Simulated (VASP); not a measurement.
Ta2Al5:

```xyz
7
Lattice="4.3950 -1.9650 0.0000 4.3950 1.9650 0.0000 -0.8782 0.0000 6.1476" Properties=species:S:1:pos:R:3 pbc="T T T"
Ta    3.5165    0.0000    1.7564
Ta    4.3953    0.0000    4.3912
Al    7.0321    0.0000    3.5127
Al    6.1532    0.0000    0.8785
Al    0.8797    0.0000    2.6349
Al    1.7586    0.0000    5.2691
Al    0.0000    0.0000    0.0000
```

- Program: VASP 6.6.1
- Task: relaxation of cell and atoms
- Functional: PBE
- Potentials or basis: VASP PAW PBE potentials, release 64 (Ta_pv, Al)
- Cutoff: 600 eV
- k mesh: 5 × 5 × 3
- Occupations: gaussian, width 0.2 eV
- Spin: no spin polarisation

At the start: pressure 11.4 GPa; volume 15.17 Å³/atom.

Task: How do energy, volume and symmetry change on relaxing?

Result: Over 8 steps the energy falls by 97.4 meV/atom and the volume is 16.28 Å³/atom (+7.4 %); space group C2/m (No. 12, to 0.1 Å) before and after.

Step by step:
```csv
step,energy change (eV),largest force (eV/Å),pressure (GPa),volume (Å³)
1,0.0000,1.1507,11.42,106.18
2,-0.3506,0.3030,-9.15,123.49
3,-0.5366,0.4508,-2.85,116.60
4,-0.6713,0.1943,-0.50,114.31
5,-0.6727,0.1953,-0.20,114.07
6,-0.6795,0.1245,0.13,113.70
7,-0.6805,0.0824,0.35,113.48
8,-0.6819,0.0579,-0.23,113.99
```

Final structure:
```
CELL_PARAMETERS angstrom
4.74259 -1.91687 0.08966
4.74259 1.91687 0.08966
-0.82473 0.00000 6.25381
ATOMIC_POSITIONS crystal
Ta 0.43411 0.43411 0.28068
Ta 0.56589 0.56589 0.71932
Al 0.85425 0.85425 0.57410
Al 0.71778 0.71778 0.14482
Al 0.14575 0.14575 0.42590
Al 0.28222 0.28222 0.85518
Al 0.00000 0.00000 0.00000
```

Caveat: the relaxation stopped at a loose force limit of 0.08 eV/Å, so its end isn't a converged minimum.

Timing: the PBE cell relaxation behind this (7 atoms in its input) took 13 min of wall time on one MPI rank of Intel Xeon Platinum 8259CL (Skylake/Cascade Lake). The command was `mpirun -np 1 vasp_std > vasp.out`. The host was shared, so the time is rough.
